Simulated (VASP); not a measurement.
# HfSiO4 (I4_1/amd) in VASP: notebook

The runs below take HfSiO4 through single point, with PBE.

Everything below comes from runs of VASP 6.6.1. Logs are shortened: lines on timing, memory, paths and dates and some standing lists are left out, and cuts for length are marked.

## Step 1: The cell of the first run

The structure is tetragonal, space group I4_1/amd (No. 141). The conventional cell has a = 6.646 Å, b = 6.646 Å, c = 6.014 Å, α = 90.00°, β = 90.00°, γ = 90.00°. Hf (site symmetry -4m2) has 8 O at 2.14 to 2.28 Å within 2.8 Å. Within 2.2 Å of Si (site symmetry -4m2) lie 4 O at 1.64 Å. Within 2.3 Å of O (site symmetry m) lie 1 Si at 1.64 Å and 2 Hf at 2.14 to 2.28 Å.

## Step 2: Single point, PBE

INCAR

```
SYSTEM = HfSiO4
PREC = Accurate
ENCUT = 600
EDIFF = 1E-6
ISMEAR = 0
SIGMA = 0.02
LREAL = .False.
LASPH = .True.
NELM = 120
ALGO = Normal
ISIF = 2
LWAVE = .False.
LCHARG = .False.
GGA = PE
NBANDS = 50
GGA_COMPAT = .False.
```

KPOINTS

```
regular mesh
0
Gamma
  6 6 6
  0 0 0
```

POSCAR

```
HfSiO4
1.0
   -3.3228000868      3.3228000868      3.0071039426
    3.3228000868     -3.3228000868      3.0071039426
    3.3228000868      3.3228000868     -3.0071039426
Hf Si O
2 2 8
Direct
    0.7500000000      0.2500000000      0.5000000000
    0.0000000000      0.0000000000      0.0000000000
    0.2500000000      0.7500000000      0.5000000000
    0.5000000000      0.5000000000      0.0000000000
    0.1347400178      0.3189254330      0.8158145849
    0.0689254330      0.7531108481      0.6841854151
    0.5031108481      0.3189254330      0.1841854151
    0.0689254330      0.3847400178      0.3158145849
    0.6152599822      0.9310745670      0.6841854151
    0.6810745670      0.8652599822      0.1841854151
    0.2468891519      0.9310745670      0.3158145849
    0.6810745670      0.4968891519      0.8158145849
```

Potentials or basis: VASP PAW PBE potentials, release 64 (Hf_pv, Si, O).

On the command line:

```sh
$ cat potpaw_PBE.64/Hf_pv/POTCAR potpaw_PBE.64/Si/POTCAR potpaw_PBE.64/O/POTCAR > POTCAR
$ mpirun -np 1 vasp_std > vasp.out
```

OUTCAR:

```text
SYSTEM = HfSiO4
   PREC = Accurate
   ENCUT = 600
   EDIFF = 1E-6
   ISMEAR = 0
   LREAL = .False.
   LASPH = .True.
   NELM = 120
   ISIF = 2
   GGA = PE

 ion  position               nearest neighbor table
   1  0.750  0.250  0.500-   5 2.14  10 2.14   7 2.14  12 2.14   8 2.28   9 2.28   6 2.28  11 2.28
                             3 3.01   3 3.01   2 3.65   2 3.65   2 3.65   2 3.65
   2  0.000  0.000  0.000-   8 2.14   9 2.14   6 2.14  11 2.14  10 2.28   5 2.28   7 2.28  12 2.28
                             4 3.01   4 3.01   1 3.65   1 3.65   1 3.65   1 3.65
   3  0.250  0.750  0.500-   6 1.64  11 1.64   9 1.64   8 1.64   1 3.01   1 3.01
   4  0.500  0.500  0.000-   7 1.64  12 1.64  10 1.64   5 1.64   2 3.01   2 3.01
   5  0.135  0.319  0.816-   4 1.64   1 2.14   2 2.28
   6  0.069  0.753  0.684-   3 1.64   2 2.14   1 2.28
   7  0.503  0.319  0.184-   4 1.64   1 2.14   2 2.28
   8  0.069  0.385  0.316-   3 1.64   2 2.14   1 2.28
   9  0.615  0.931  0.684-   3 1.64   2 2.14   1 2.28
  10  0.681  0.865  0.184-   4 1.64   1 2.14   2 2.28
  11  0.247  0.931  0.316-   3 1.64   2 2.14   1 2.28
  12  0.681  0.497  0.816-   4 1.64   1 2.14   2 2.28

  LATTYP: Found a body centered tetragonal cell.
 ALAT       =     6.6456001736
 C/A-ratio  =     0.9049909306

  Lattice vectors:

 A1 = (  -3.3228000868,   3.3228000868,   3.0071039426)
 A2 = (   3.3228000868,  -3.3228000868,   3.0071039426)
 A3 = (   3.3228000868,   3.3228000868,  -3.0071039426)

Analysis of symmetry for initial positions (statically):
=====================================================================
 Subroutine PRICEL returns:
 Original cell was already a primitive cell.

 Routine SETGRP: Setting up the symmetry group for a
 body centered tetragonal supercell.

 Subroutine GETGRP returns: Found 16 space group operations
 (whereof  8 operations were pure point group operations)
 out of a pool of 16 trial point group operations.

The static configuration has the point symmetry D_2d.
 The point group associated with its full space group is D_4h.

Analysis of symmetry for dynamics (positions and initial velocities):
=====================================================================
 Subroutine PRICEL returns:
 Original cell was already a primitive cell.

 Routine SETGRP: Setting up the symmetry group for a
 body centered tetragonal supercell.

 Subroutine GETGRP returns: Found 16 space group operations
 (whereof  8 operations were pure point group operations)
 out of a pool of 16 trial point group operations.

The dynamic configuration has the point symmetry D_2d.
 The point group associated with its full space group is D_4h.

 Subroutine INISYM returns: Found 16 space group operations
 (whereof  8 operations are pure point group operations),
 and found     1 'primitive' translations

----------------------------------------------------------------------------------------

                                     Primitive cell

  volume of cell :     132.8057

  direct lattice vectors                    reciprocal lattice vectors
    -3.322800087  3.322800087  3.007103943     0.000000000  0.150475499  0.166272936
     3.322800087 -3.322800087  3.007103943     0.150475499  0.000000000  0.166272936
     3.322800087  3.322800087 -3.007103943     0.150475499  0.150475499  0.000000000

  length of vectors
     5.578949270  5.578949270  5.578949270     0.224253350  0.224253350  0.212804491

  position of ions in fractional coordinates (direct lattice)
     0.750000000  0.250000000  0.500000000
     0.000000000  0.000000000  0.000000000
     0.250000000  0.750000000  0.500000000
     0.500000000  0.500000000  0.000000000
     0.134740018  0.318925433  0.815814585
     0.068925433  0.753110848  0.684185415
     0.503110848  0.318925433  0.184185415
     0.068925433  0.384740018  0.315814585
     0.615259982  0.931074567  0.684185415
     0.681074567  0.865259982  0.184185415
     0.246889152  0.931074567  0.315814585
     0.681074567  0.496889152  0.815814585

  ion indices of the primitive-cell ions
[... 49 lines left out ...]
   IMIX   =      4    mixing-type and parameters
     AMIX     =   0.40;   BMIX     =  1.00
     AMIX_MAG =   1.60;   BMIX_MAG =  1.00
  volume/ion in A,a.u.               =      11.07        74.68
  Fermi-wavevector in a.u.,A,eV,Ry     =   1.359170  2.568459 25.134624  1.847343
  Thomas-Fermi vector in A             =   2.485941
   LORBIT       =      0    0 simple, 1 ext, 2 COOP (PROOUT), +10 PAW based schemes
   GGA     = PE    functional components
   LHFCALC =     F    Hartree Fock is set to
   AEXX    =    0.0000 exact exchange contribution
   IVDW    =     0    specifies the selected vdW correction
   LEPSILON=     F    determine dielectric tensor
   LRPA    =     F    only Hartree local field effects (RPA)
 non-spin polarized calculation
 Gauss-broadening in eV      SIGMA  =   0.02
  energy-cutoff  :      600.00
  volume of cell :      132.81
 maximum number of plane-waves:      4460
 NGX is ok and might be reduce to    48
   NGX = 23   NGY = 23   NGZ = 23

 number of electron      76.0000007 magnetization

 Free energy of the ion-electron system (eV)
  ---------------------------------------------------
  ext. energy  EPLUGINS =         0.00000000
  ---------------------------------------------------
  free energy    TOTEN  =      -108.68403070 eV

  energy without entropy =     -108.68403070  energy(sigma->0) =     -108.68403070

 E-fermi :   3.1475     XC(G=0): -10.9388

 val. band max:        3.0526691569   @ k =   0.0000   0.0000   0.0000
 cond. band min:       8.3241131819   @ k =   0.3333   0.3333   0.1667
 fundamental gap:      5.2714440250
 Fermi energy:         3.1474811639

 k-point     1 :       0.0000    0.0000    0.0000
  band No.  band energies     occupation
      1     -26.4119      2.00000
      2     -26.4119      2.00000
      3     -26.3519      2.00000
      4     -26.3429      2.00000
      5     -26.2571      2.00000
      6     -26.2571      2.00000
[... 42 lines left out ...]
     49      12.0380      0.00000
     50      12.6404      0.00000
[... 1217 lines left out ...]
     49      11.6096      0.00000
     50      12.5620      0.00000

 [... further k-points ...]

------------------------ aborting loop because EDIFF is reached ----------------------------------------

  FORCE on cell =-STRESS in cart. coord.  units (eV):
  Direction    XX          YY          ZZ          XY          YZ          ZX
  --------------------------------------------------------------------------------------
  -------------------------------------------------------------------------------------
  Total       -1.6374433     -1.6374433     -1.3707435      0.0000000      0.0000000      0.0000000
  in kB      -19.7542255    -19.7542255    -16.5367405      0.0000000      0.0000000      0.0000000
  external PRESSURE =     -18.6817305 kB  Pullay stress =       0.0000000 kB

 VOLUME and BASIS-vectors are now :
 -----------------------------------------------------------------------------
  energy-cutoff  :      600.00
  volume of cell :      132.81
      direct lattice vectors                 reciprocal lattice vectors
    -3.322800087  3.322800087  3.007103943     0.000000000  0.150475499  0.166272936
     3.322800087 -3.322800087  3.007103943     0.150475499  0.000000000  0.166272936
     3.322800087  3.322800087 -3.007103943     0.150475499  0.150475499  0.000000000

 POSITION                                       TOTAL-FORCE (eV/Angst)
 -----------------------------------------------------------------------------------
      0.00000      3.32280      1.50355         0.000000     -0.000000      0.000000
      0.00000      0.00000      0.00000         0.000000     -0.000000      0.000000
      3.32280      0.00000      1.50355         0.000000     -0.000000      0.000000
      0.00000      0.00000      3.00710         0.000000     -0.000000      0.000000
      3.32280      2.09878     -1.08902         0.000000     -0.125859     -0.132062
      4.54682      0.00000      0.41453         0.125859     -0.000000     -0.132062
      0.00000      1.22402      1.91808         0.000000      0.125859     -0.132062
      2.09878      0.00000      0.41453        -0.125859     -0.000000     -0.132062
      3.32280      1.22402      2.59257         0.000000      0.125859      0.132062
      1.22402     -0.00000      4.09612         0.125859     -0.000000      0.132062
      3.32280     -1.22402      2.59257         0.000000     -0.125859      0.132062
      2.09878      3.32280      1.08902        -0.125859     -0.000000      0.132062
 -----------------------------------------------------------------------------------
    total drift:                                0.000000      0.000000     -0.000000

  FREE ENERGIE OF THE ION-ELECTRON SYSTEM (eV)
  ---------------------------------------------------
  free  energy   TOTEN  =      -108.6840307043 eV

  energy  without entropy=     -108.6840307043  energy(sigma->0) =     -108.68403070
```

Run time: 6.6 min. Hardware: 1 thread of Oxide Virtual Turin-like, shared host; peak memory 0.39 GiB.

What came out:

| Quantity | Value |
| --- | --- |
| Free energy | -108.6840 eV |
| Pressure | -1.9 GPa |
| Largest force | 0.182 eV/Å |
| Band gap on the k mesh | 5.27 eV (least direct gap 5.60 eV) |

Forces on the atoms (eV/Å):
```
Hf   0.000  0.000  0.000
Hf   0.000  0.000  0.000
Si   0.000  0.000  0.000
Si   0.000  0.000  0.000
O    0.000 -0.126 -0.132
O    0.126  0.000 -0.132
O    0.000  0.126 -0.132
O   -0.126  0.000 -0.132
O    0.000  0.126  0.132
O    0.126  0.000  0.132
O    0.000 -0.126  0.132
O   -0.126  0.000  0.132
```

Stress tensor (GPa, compression positive):
```
-1.98  0.00  0.00
 0.00 -1.98  0.00
 0.00  0.00 -1.65
```

Caveat: spin-orbit coupling is left out, which moves the levels of the heavy elements.

## Step 3: Single point, PBE

INCAR

```
PREC     = Accurate       # precision mode
ENCUT    = 600            # plane-wave cutoff, eV
EDIFF    = 1E-6           # SCF threshold, eV
ISMEAR   = 0              # smearing method
SIGMA    = 0.02           # smearing width, eV
LREAL    = False          # projectors in reciprocal space
LASPH    = True           # aspherical terms in the spheres
NELM     = 120            # most SCF steps
ALGO     = Normal         # electronic algorithm
ISIF     = 2              # what is computed and relaxed
LWAVE    = False          # write WAVECAR
LCHARG   = True           # write CHGCAR
GGA      = PE             # functional
LELF     = True           # ELF
LVHAR    = True         
NBANDS   = 50             # bands
GGA_COMPAT= False
```

KPOINTS

```
Automatic mesh
0
Gamma
  6 6 6
```

POSCAR

```
HfSiO4
1.0
   -3.3228120247      3.3228120247      3.0069009633
    3.3228120247     -3.3228120247      3.0069009633
    3.3228120247      3.3228120247     -3.0069009633
Hf Si O
2 2 8
Direct
    0.0000000000      0.0000000000      0.0000000000
    0.7500000000      0.2500000000      0.5000000000
    0.5000000000      0.5000000000      0.0000000000
    0.2500000000      0.7500000000      0.5000000000
    0.1346726752      0.3188780726      0.8157946026
    0.5030834700      0.3188780726      0.1842053974
    0.2469165300      0.9311219274      0.3157946026
    0.6153273248      0.9311219274      0.6842053974
    0.6811219274      0.8653273248      0.1842053974
    0.6811219274      0.4969165300      0.8157946026
    0.0688780726      0.3846726752      0.3157946026
    0.0688780726      0.7530834700      0.6842053974
```

Potentials or basis: VASP PAW PBE potentials, release 64 (Hf_pv, Si, O).

On the command line:

```sh
$ cat potpaw_PBE.64/Hf_pv/POTCAR potpaw_PBE.64/Si/POTCAR potpaw_PBE.64/O/POTCAR > POTCAR
$ mpirun -np 1 vasp_std > vasp.out
```

Run time: 6.7 min. Hardware: 1 thread of Oxide Virtual Turin-like, shared host; peak memory 0.4 GiB.

Results (log left out):

```yaml
Free_energy: -108.6845 eV
Pressure: -1.9 GPa
Largest_force: 0.169 eV/Å
Band_gap_on_the_k_mesh: 5.27 eV (least direct gap 5.60 eV)
```

Forces in eV/Å, atoms in the order of the input:
```
Hf   0.000  0.000  0.000
Hf   0.000  0.000  0.000
Si   0.000  0.000  0.000
Si   0.000  0.000  0.000
O    0.000 -0.116 -0.123
O    0.000  0.116 -0.123
O    0.000 -0.116  0.123
O    0.000  0.116  0.123
O    0.116  0.000  0.123
O   -0.116  0.000  0.123
O   -0.116  0.000 -0.123
O    0.116  0.000 -0.123
```

Stress tensor (GPa, compression positive):
```
-1.98  0.00  0.00
 0.00 -1.98  0.00
 0.00  0.00 -1.65
```

Levels at points of the mesh, in eV from the valence-band top:
```
           k point  band 35  band 36  band 37  band 38  band 39  band 40  band 41  band 42
(0.00, 0.00, 0.00)    -0.60    -0.60    -0.53     0.00     5.60     5.92     5.96     6.04
(0.50, 0.00, 0.00)    -0.95    -0.80    -0.24    -0.22     5.51     5.66     6.39     6.55
(0.50, 0.50, 0.00)    -0.89    -0.89    -0.58    -0.58     5.28     5.28     6.35     6.35
(0.50, 0.50, 0.50)    -1.07    -1.07    -0.89    -0.89     6.06     6.06     6.38     6.38
```

Caveat: spin-orbit coupling is left out, which moves the levels of the heavy elements. A k mesh can miss the band edges.

## Step 4: Single point, PBE (11.40 Å³/atom)

This run uses another cell than the first one, of 11.40 Å³/atom.

INCAR

```
SYSTEM = HfSiO4
PREC = Accurate
ENCUT = 600
EDIFF = 1E-6
ISMEAR = 0
SIGMA = 0.02
LREAL = .FALSE.
LASPH = .TRUE.
NELM = 120
ALGO = Normal
ISIF = 2
LWAVE = .FALSE.
LCHARG = .FALSE.
GGA = PE
NBANDS = 50
GGA_COMPAT = .FALSE.
```

KPOINTS

```
regular mesh
0
G
  6 6 6
  0 0 0
```

POSCAR

```
HfSiO4
1.0
   -3.3625740513      3.3625740513      3.0242952079
    3.3625740513     -3.3625740513      3.0242952079
    3.3625740513      3.3625740513     -3.0242952079
Hf Si O
2 2 8
Direct
    0.0000000000      0.0000000000      0.0000000000
    0.7500000000      0.2500000000      0.5000000000
    0.5000000000      0.5000000000      0.0000000000
    0.2500000000      0.7500000000      0.5000000000
    0.1354499045      0.3183441751      0.8171057294
    0.5012384457      0.3183441751      0.1828942706
    0.2487615543      0.9316558249      0.3171057294
    0.6145500955      0.9316558249      0.6828942706
    0.6816558249      0.8645500955      0.1828942706
    0.6816558249      0.4987615543      0.8171057294
    0.0683441751      0.3854499045      0.3171057294
    0.0683441751      0.7512384457      0.6828942706
```

On the command line:

```sh
$ cat potpaw_PBE.64/Hf_pv/POTCAR potpaw_PBE.64/Si/POTCAR potpaw_PBE.64/O/POTCAR > POTCAR
$ mpirun -np 1 vasp_std > vasp.out
```

Wall time 9.3 min (1 thread of Oxide Virtual Turin-like, shared host); peak memory 0.4 GiB.

Results (log left out):

| Quantity | Value |
| --- | --- |
| Free energy | -108.5716 eV |
| Pressure | -7.5 GPa |
| Largest force | 0.169 eV/Å |
| Band gap on the k mesh | 5.11 eV (least direct gap 5.38 eV) |

Forces on the atoms (eV/Å):
```
Hf   0.000  0.000  0.000
Hf   0.000  0.000  0.000
Si   0.000  0.000  0.000
Si   0.000  0.000  0.000
O    0.000 -0.113 -0.126
O    0.000  0.113 -0.126
O    0.000 -0.113  0.126
O    0.000  0.113  0.126
O    0.113  0.000  0.126
O   -0.113  0.000  0.126
O   -0.113  0.000 -0.126
O    0.113  0.000 -0.126
```

Stress tensor (GPa, compression positive):
```
-7.56  0.00  0.00
 0.00 -7.56  0.00
 0.00  0.00 -7.30
```

Levels at points of the mesh, in eV from the valence-band top:
```
           k point  band 35  band 36  band 37  band 38  band 39  band 40  band 41  band 42
(0.00, 0.00, 0.00)    -0.62    -0.62    -0.49     0.00     5.38     5.72     5.74     5.86
(0.50, 0.00, 0.00)    -0.96    -0.76    -0.25    -0.21     5.31     5.48     6.21     6.34
(0.50, 0.50, 0.00)    -0.85    -0.85    -0.55    -0.55     5.13     5.13     6.16     6.16
(0.50, 0.50, 0.50)    -1.03    -1.03    -0.90    -0.90     5.83     5.83     6.14     6.14
```

Caveat: the cell stands under tension; spin-orbit coupling is left out, which moves the levels of the heavy elements. A k mesh can miss the band edges.

## Step 5: Single point, PBE (11.73 Å³/atom)

This run uses another cell than the first one, of 11.73 Å³/atom.

INCAR

```
ALGO = Normal
EDIFF = 1E-6
ENCUT = 600
GGA = PE
GGA_COMPAT = False
ISIF = 2
ISMEAR = 0
LASPH = True
LCHARG = False
LREAL = False
LWAVE = False
NBANDS = 50
NELM = 120
PREC = Accurate
SIGMA = 0.02
```

KPOINTS

```
k-points
0
Gamma
  6 6 6
```

POSCAR

```
HfSiO4
1.0
   -3.4039447708      3.4039447708      3.0371869580
    3.4039447708     -3.4039447708      3.0371869580
    3.4039447708      3.4039447708     -3.0371869580
Hf Si O
2 2 8
Direct
    0.0000000000      0.0000000000      0.0000000000
    0.7500000000      0.2500000000      0.5000000000
    0.5000000000      0.5000000000      0.0000000000
    0.2500000000      0.7500000000      0.5000000000
    0.1362000206      0.3175653423      0.8186346784
    0.4989306639      0.3175653423      0.1813653216
    0.2510693361      0.9324346577      0.3186346784
    0.6137999794      0.9324346577      0.6813653216
    0.6824346577      0.8637999794      0.1813653216
    0.6824346577      0.5010693361      0.8186346784
    0.0675653423      0.3862000206      0.3186346784
    0.0675653423      0.7489306639      0.6813653216
```

On the command line:

```sh
$ cat potpaw_PBE.64/Hf_pv/POTCAR potpaw_PBE.64/Si/POTCAR potpaw_PBE.64/O/POTCAR > POTCAR
$ mpirun -np 1 vasp_std > vasp.out
```

Run time: 13 min. Hardware: 1 thread of Oxide Virtual Turin-like, shared host; peak memory 0.41 GiB.

The run converged. Its results:

```
Free energy            : -108.3325 eV
Pressure               : -12.0 GPa
Largest force          : 0.159 eV/Å
Band gap on the k mesh : 4.95 eV (least direct gap 5.17 eV)
```

Forces in eV/Å, atoms in the order of the input:
```
Hf   0.000  0.000  0.000
Hf   0.000  0.000  0.000
Si   0.000  0.000  0.000
Si   0.000  0.000  0.000
O    0.000 -0.101 -0.122
O    0.000  0.101 -0.122
O    0.000 -0.101  0.122
O    0.000  0.101  0.122
O    0.101  0.000  0.122
O   -0.101  0.000  0.122
O   -0.101  0.000 -0.122
O    0.101  0.000 -0.122
```

Stress tensor (GPa, compression positive):
```
-12.09   0.00   0.00
  0.00 -12.09   0.00
  0.00   0.00 -11.89
```

Levels at points of the mesh, in eV from the valence-band top:
```csv
k point,band 35,band 36,band 37,band 38,band 39,band 40,band 41,band 42
"(0.00, 0.00, 0.00)",-0.63,-0.63,-0.46,0.00,5.17,5.53,5.54,5.70
"(0.50, 0.00, 0.00)",-0.99,-0.73,-0.28,-0.17,5.12,5.32,6.06,6.16
"(0.50, 0.50, 0.00)",-0.81,-0.81,-0.52,-0.52,4.98,4.98,6.00,6.00
"(0.50, 0.50, 0.50)",-0.99,-0.99,-0.91,-0.91,5.60,5.60,5.90,5.90
```

Caveat: the cell stands under tension; spin-orbit coupling is left out, which moves the levels of the heavy elements. A k mesh can miss the band edges.

## Step 6: Overview

```csv
cell,gap on the mesh (eV),pressure (GPa),largest force (eV/Å)
"a = 5.579 Å, angles 106.9, 106.9, 114.8°, 12 atoms, atomic positions A",5.27,-1.9,0.17
"a = 5.636 Å, angles 106.7, 106.7, 115.1°, 12 atoms, atomic positions B",5.11,-7.5,0.17
"a = 5.692 Å, angles 106.5, 106.5, 115.5°, 12 atoms, atomic positions C",4.95,-12.0,0.16
```

Alike in all rows: task single point; level PBE; potentials or basis VASP PAW PBE potentials, release 64 (Hf_pv, Si, O); no spin polarisation; k mesh 6 × 6 × 6; cutoff (eV) 600; smearing gaussian 0.02 eV.

Caveats: spin-orbit coupling is left out, which moves the levels of the heavy elements; the cell stands under tension (at least some runs).

Total energies depend on the potentials used, so only differences within one code and one set of settings carry meaning.
